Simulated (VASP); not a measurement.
# WS2 in VASP: single point with PBEsol

Aim: the single point of WS2 with PBEsol.

Everything below comes from runs of VASP 6.6.1. Logs are shortened: lines on timing, memory, paths and dates and some standing lists are left out, and cuts for length are marked.

## (1) The cell of the first run

The cell holds a sheet with vacuum, 3 atoms: a = 3.137 Å, b = 3.137 Å, c = 30.084 Å, α = 90.00°, β = 90.00°, γ = 120.00°.

## (2) Single point, PBEsol

File INCAR:

```
SYSTEM = WS2
ALGO = Normal
DIPOL = 0.5 0.5 0.351
EDIFF = 1E-6
ENCUT = 400
GGA = PS
GGA_COMPAT = .False.
IDIPOL = 3
ISIF = 2
ISMEAR = 0
LASPH = .True.
LCHARG = .False.
LDIPOL = .True.
LREAL = .False.
LWAVE = .False.
NBANDS = 20
NELM = 120
NELMDL = -8
PREC = Accurate
SIGMA = 0.02
```

File KPOINTS:

```
k-points
0
Gamma
  12 12 1
  0 0 0
```

File POSCAR:

```
WS2
1.0
    3.1372350000      0.0000000000      0.0000000000
   -1.5686175000      2.7169252076      0.0000000000
    0.0000000000      0.0000000000     30.0839999998
S W
2 1
Direct
    0.6666666667      0.3333333333      0.2991976309
    0.6666666667      0.3333333333      0.4035679588
    0.3333333333      0.6666666667      0.3513827948
```

Potentials or basis: VASP PAW PBE potentials, release 64 (S, W_sv).

Launch:

```console
cat potpaw_PBE.64/S/POTCAR potpaw_PBE.64/W_sv/POTCAR > POTCAR
mpirun -np 1 vasp_std > vasp.out
```

OUTCAR:

```text
SYSTEM = WS2
   EDIFF = 1E-6
   ENCUT = 400
   GGA = PS
   ISIF = 2
   ISMEAR = 0
   LASPH = .True.
   LREAL = .False.
   NELM = 120
   NELMDL = -8
   PREC = Accurate

 ion  position               nearest neighbor table
   1  0.667  0.333  0.299-   3 2.40   3 2.40   3 2.40
   2  0.667  0.333  0.404-   3 2.40   3 2.40   3 2.40
   3  0.333  0.667  0.351-   1 2.40   1 2.40   1 2.40   2 2.40   2 2.40   2 2.40

  LATTYP: Found a hexagonal cell.
 ALAT       =     3.1372350000
 C/A-ratio  =     9.5893358323

  Lattice vectors:

 A1 = (   3.1372350000,   0.0000000000,   0.0000000000)
 A2 = (  -1.5686175000,   2.7169252076,   0.0000000000)
 A3 = (   0.0000000000,   0.0000000000,  30.0839999998)

Analysis of symmetry for initial positions (statically):
=====================================================================
 Subroutine PRICEL returns:
 Original cell was already a primitive cell.

 Routine SETGRP: Setting up the symmetry group for a
 hexagonal supercell.

 Subroutine GETGRP returns: Found 12 space group operations
 (whereof  6 operations were pure point group operations)
 out of a pool of 24 trial point group operations.

The static configuration has the point symmetry C_3v.
 The point group associated with its full space group is D_3h.

Analysis of symmetry for dynamics (positions and initial velocities):
=====================================================================
 Subroutine PRICEL returns:
 Original cell was already a primitive cell.

 Routine SETGRP: Setting up the symmetry group for a
 hexagonal supercell.

 Subroutine GETGRP returns: Found 12 space group operations
 (whereof  6 operations were pure point group operations)
 out of a pool of 24 trial point group operations.

The dynamic configuration has the point symmetry C_3v.
 The point group associated with its full space group is D_3h.

 Subroutine INISYM returns: Found 12 space group operations
 (whereof  6 operations are pure point group operations),
 and found     1 'primitive' translations

----------------------------------------------------------------------------------------

                                     Primitive cell

  volume of cell :     256.4250

  direct lattice vectors                    reciprocal lattice vectors
     3.137235000  0.000000000  0.000000000     0.318752022  0.184031566  0.000000000
    -1.568617500  2.716925208  0.000000000     0.000000000  0.368063132  0.000000000
     0.000000000  0.000000000 30.084000000     0.000000000  0.000000000  0.033240261

  length of vectors
     3.137235000  3.137235000 30.084000000     0.368063132  0.368063132  0.033240261

  position of ions in fractional coordinates (direct lattice)
     0.666666667  0.333333333  0.299197631
     0.666666667  0.333333333  0.403567959
     0.333333333  0.666666667  0.351382795

  ion indices of the primitive-cell ions
   primitive index   ion index
                 1           1
                 2           2
                 3           3

----------------------------------------------------------------------------------------

 KPOINTS: k-points

Automatic generation of k-mesh.
 Grid dimensions read from file:
 generate k-points for:   12   12    1

 Generating k-lattice:

  Cartesian coordinates                     Fractional coordinates (reciprocal lattice)
     0.026562669  0.015335964  0.000000000     0.083333333  0.000000000  0.000000000
     0.000000000  0.030671928  0.000000000     0.000000000  0.083333333  0.000000000
     0.000000000  0.000000000  0.033240261     0.000000000  0.000000000  1.000000000

  Length of vectors
     0.030671928  0.030671928  0.033240261

  Shift w.r.t. Gamma in fractional coordinates (k-lattice)
     0.000000000  0.000000000  0.000000000

 Subroutine IBZKPT returns following result:
 ===========================================

 Found     19 irreducible k-points:

 Following reciprocal coordinates:
            Coordinates               Weight
  0.000000  0.000000  0.000000      1.000000
  0.083333  0.000000  0.000000      6.000000
  0.166667  0.000000  0.000000      6.000000
  0.250000  0.000000  0.000000      6.000000
  0.333333  0.000000  0.000000      6.000000
  0.416667  0.000000  0.000000      6.000000
[... 11 lines left out ...]
  0.333333  0.250000  0.000000     12.000000
  0.333333  0.333333  0.000000      2.000000
   k-points           NKPTS =     19   k-points in BZ     NKDIM =     19   number of bands    NBANDS=     20
   number of dos      NEDOS =    301   number of ions     NIONS =      3
   total plane-waves  NPLWV =  78400
   dimension x,y,z NGX =    20 NGY =   20 NGZ =  196
   dimension x,y,z NGXF=    40 NGYF=   40 NGZF=  392
   ions per type =               2   1
   NGX,Y,Z   is equivalent  to a cutoff of  10.60, 10.60, 10.83 a.u.
   NGXF,Y,Z  is equivalent  to a cutoff of  21.20, 21.20, 21.66 a.u.
 SYSTEM =  WS2
   PREC   = accura    normal or accurate (medium, high low for compatibility)
   ISTART =      0    job   : 0-new  1-cont  2-samecut
   ICHARG =      2    charge: 1-file 2-atom 10-const
   ISPIN  =      1    spin polarized calculation?
   LNONCOLLINEAR =      F non collinear calculations
   LSORBIT =      F    spin-orbit coupling
   LASPH  =      T    aspherical Exc in radial PAW
   ENCUT  =  400.0 eV  29.40 Ry    5.42 a.u.   5.12  5.12 49.06*2*pi/ulx,y,z
   NELM   =    120;   NELMIN=  2; NELMDL= -8     # of ELM steps
   EDIFF  = 0.1E-05   stopping-criterion for ELM
   LREAL  =      F    real-space projection
   EDIFFG = 0.1E-04   stopping-criterion for IOM
   NSW    =      0    number of steps for IOM
   IBRION =     -1    ionic relax: 0-MD 1-quasi-New 2-CG
   NFREE  =      0    steps in history (QN), initial steepest desc. (CG)
   ISIF   =      2    stress and relaxation
   ISYM   =      2    0-nonsym 1-usesym 2-fastsym
   POTIM  = 0.5000    time-step for ionic-motion
   TEBEG  =    0.0;   TEEND  =   0.0 temperature during run
   PSTRESS=    0.0 pullay stress
   NELECT =      26.0000    total number of electrons
   NUPDOWN=      -1.0000    fix difference up-down
   EMIN   =  10.00;   EMAX   =-10.00  energy-range for DOS
   EFERMI =   0.00;   METHOD = LEGACY
   ISMEAR =     0;   SIGMA  =   0.02  broadening in eV -4-tet -1-fermi 0-gaus
   EFERMI_NEDOS =   21; number of points for ismear=-14 and -15
   IALGO  =     38    algorithm
   IMIX   =      4    mixing-type and parameters
     AMIX     =   0.40;   BMIX     =  1.00
     AMIX_MAG =   1.60;   BMIX_MAG =  1.00
  volume/ion in A,a.u.               =      85.47       576.81
  Fermi-wavevector in a.u.,A,eV,Ry     =   0.763389  1.442596  7.928967  0.582763
  Thomas-Fermi vector in A             =   1.863060
   LORBIT       =      0    0 simple, 1 ext, 2 COOP (PROOUT), +10 PAW based schemes
   GGA     = PS    functional components
   LHFCALC =     F    Hartree Fock is set to
   AEXX    =    0.0000 exact exchange contribution
   IVDW    =     0    specifies the selected vdW correction
   LEPSILON=     F    determine dielectric tensor
   LRPA    =     F    only Hartree local field effects (RPA)
 non-spin polarized calculation
 Gauss-broadening in eV      SIGMA  =   0.02
  energy-cutoff  :      400.00
  volume of cell :      256.42
 maximum number of plane-waves:      4685
   NGX = 11   NGY = 11   NGZ = 99

 dipolmoment           0.000000      0.000000     -0.000027 electrons x Angstroem

 number of electron      26.0000003 magnetization

 dipolmoment           0.000000      0.000000      0.000005 electrons x Angstroem

 Free energy of the ion-electron system (eV)
  ---------------------------------------------------
  ext. energy  EPLUGINS =         0.00000000
  ---------------------------------------------------
  free energy    TOTEN  =       -25.24649767 eV

  energy without entropy =      -25.24649767  energy(sigma->0) =      -25.24649767

 E-fermi :  -2.9322     XC(G=0):  -2.6253

 val. band max:       -3.1125042493   @ k =   0.3333   0.3333   0.0000
 cond. band min:      -1.1313412187   @ k =   0.3333   0.3333   0.0000
 fundamental gap:      1.9811630305
 Fermi energy:        -2.9321705451

 k-point     1 :       0.0000    0.0000    0.0000
  band No.  band energies     occupation
      1     -77.0099      2.00000
      2     -41.2945      2.00000
      3     -41.0894      2.00000
      4     -41.0894      2.00000
      5     -18.0321      2.00000
      6     -16.3421      2.00000
[... 12 lines left out ...]
     19       2.2812      0.00000
     20       2.5452      0.00000

 k-point     2 :       0.0833    0.0000    0.0000
  band No.  band energies     occupation
      1     -77.0085      2.00000
      2     -41.2896      2.00000
      3     -41.1163      2.00000
      4     -41.0956      2.00000
      5     -17.9097      2.00000
      6     -16.2965      2.00000
[... 12 lines left out ...]
     19       2.4234      0.00000
     20       2.7642      0.00000

 k-point     3 :       0.1667    0.0000    0.0000
  band No.  band energies     occupation
      1     -77.0047      2.00000
      2     -41.2763      2.00000
      3     -41.1892      2.00000
      4     -41.1126      2.00000
      5     -17.5606      2.00000
      6     -16.1671      2.00000
[... 12 lines left out ...]
     19       2.8374      0.00000
     20       3.2090      0.00000

 k-point     4 :       0.2500    0.0000    0.0000
  band No.  band energies     occupation
      1     -76.9995      2.00000
      2     -41.2874      2.00000
      3     -41.2580      2.00000
      4     -41.1356      2.00000
      5     -17.0402      2.00000
      6     -15.9762      2.00000
[... 12 lines left out ...]
     19       3.4783      0.00000
     20       3.8949      0.00000

 k-point     5 :       0.3333    0.0000    0.0000
  band No.  band energies     occupation
      1     -76.9943      2.00000
      2     -41.3840      2.00000
      3     -41.2397      2.00000
      4     -41.1585      2.00000
      5     -16.4468      2.00000
      6     -15.7651      2.00000
[... 12 lines left out ...]
     19       4.1421      0.00000
     20       4.3321      0.00000

 k-point     6 :       0.4167    0.0000    0.0000
  band No.  band energies     occupation
      1     -76.9905      2.00000
      2     -41.4538      2.00000
      3     -41.2262      2.00000
      4     -41.1752      2.00000
      5     -15.9401      2.00000
      6     -15.5942      2.00000
[... 12 lines left out ...]
     19       4.4033      0.00000
     20       4.6070      0.00000

 k-point     7 :       0.5000    0.0000    0.0000
  band No.  band energies     occupation
      1     -76.9891      2.00000
      2     -41.4791      2.00000
      3     -41.2213      2.00000
      4     -41.1813      2.00000
      5     -15.7316      2.00000
      6     -15.5274      2.00000
[... 12 lines left out ...]
     19       4.5172      0.00000
     20       4.8377      0.00000
[... 162 lines left out ...]
 k-point    15 :       0.3333    0.1667    0.0000
  band No.  band energies     occupation
      1     -76.9891      2.00000
      2     -41.4305      2.00000
      3     -41.2320      2.00000
      4     -41.2213      2.00000
      5     -15.7584      2.00000
      6     -15.5053      2.00000
[... 12 lines left out ...]
     19       5.2129      0.00000
     20       5.4177      0.00000

 k-point    16 :       0.4167    0.1667    0.0000
  band No.  band energies     occupation
      1     -76.9879      2.00000
      2     -41.4473      2.00000
      3     -41.2427      2.00000
      4     -41.2171      2.00000
      5     -15.5745      2.00000
      6     -15.4404      2.00000
[... 12 lines left out ...]
     19       5.6014      0.00000
     20       6.1833      0.00000

 k-point    17 :       0.2500    0.2500    0.0000
  band No.  band energies     occupation
      1     -76.9891      2.00000
      2     -41.4075      2.00000
      3     -41.2558      2.00000
      4     -41.2213      2.00000
      5     -15.7671      2.00000
      6     -15.4979      2.00000
[... 12 lines left out ...]
     19       5.0073      0.00000
     20       5.4472      0.00000

 k-point    18 :       0.3333    0.2500    0.0000
  band No.  band energies     occupation
      1     -76.9872      2.00000
      2     -41.4120      2.00000
      3     -41.2951      2.00000
      4     -41.2146      2.00000
      5     -15.4836      2.00000
      6     -15.3867      2.00000
[... 12 lines left out ...]
     19       4.7329      0.00000
     20       6.0794      0.00000

 k-point    19 :       0.3333    0.3333    0.0000
  band No.  band energies     occupation
      1     -76.9865      2.00000
      2     -41.3808      2.00000
      3     -41.3426      2.00000
      4     -41.2122      2.00000
      5     -15.3803      2.00000
      6     -15.3391      2.00000
[... 12 lines left out ...]
     19       4.1092      0.00000
     20       6.2625      0.00000

------------------------ aborting loop because EDIFF is reached ----------------------------------------

 vacuum level on the upper side and lower side of the slab       (xc-potential included)        -0.008        -0.008

  FORCE on cell =-STRESS in cart. coord.  units (eV):
  Direction    XX          YY          ZZ          XY          YZ          ZX
  --------------------------------------------------------------------------------------
  -------------------------------------------------------------------------------------
  Total        0.3107575      0.3107575      0.0461177      0.0000000      0.0000000      0.0000000
  in kB        1.9416540      1.9416540      0.2881494      0.0000000      0.0000000      0.0000000
  external PRESSURE =       1.3904858 kB  Pullay stress =       0.0000000 kB

 VOLUME and BASIS-vectors are now :
 -----------------------------------------------------------------------------
  energy-cutoff  :      400.00
  volume of cell :      256.42
      direct lattice vectors                 reciprocal lattice vectors
     3.137235000  0.000000000  0.000000000     0.318752022  0.184031566  0.000000000
    -1.568617500  2.716925208  0.000000000     0.000000000  0.368063132  0.000000000
     0.000000000  0.000000000 30.084000000     0.000000000  0.000000000  0.033240261

 POSITION                                       TOTAL-FORCE (eV/Angst)
 -----------------------------------------------------------------------------------
      1.56862      0.90564      9.00106         0.000000     -0.000000     -0.022801
      1.56862      0.90564     12.14094        -0.000000      0.000000      0.022801
     -0.00000      1.81128     10.57100        -0.000000      0.000000     -0.000000
 -----------------------------------------------------------------------------------
    total drift:                                0.000000     -0.000000      0.000257

  FREE ENERGIE OF THE ION-ELECTRON SYSTEM (eV)
  ---------------------------------------------------
  free  energy   TOTEN  =       -25.2464976730 eV

  energy  without entropy=      -25.2464976730  energy(sigma->0) =      -25.24649767

 vacuum level on the upper side and lower side of the slab         2.573         2.573
```

Run time: 2.4 min. Hardware: 1 thread of Intel Xeon (Emerald Rapids), shared host; peak memory 0.28 GiB.

Results:

- Free energy: -25.2465 eV
- Largest force: 0.023 eV/Å
- Band gap on the k mesh: 1.98 eV

Forces in eV/Å, atoms in the order of the input:
```
S    0.000  0.000 -0.023
S    0.000  0.000  0.023
W    0.000  0.000  0.000
```

Caveat: the PAW data sets were made with another functional, which shifts forces and pressure a little; spin-orbit coupling is left out, which moves the levels of the heavy elements.
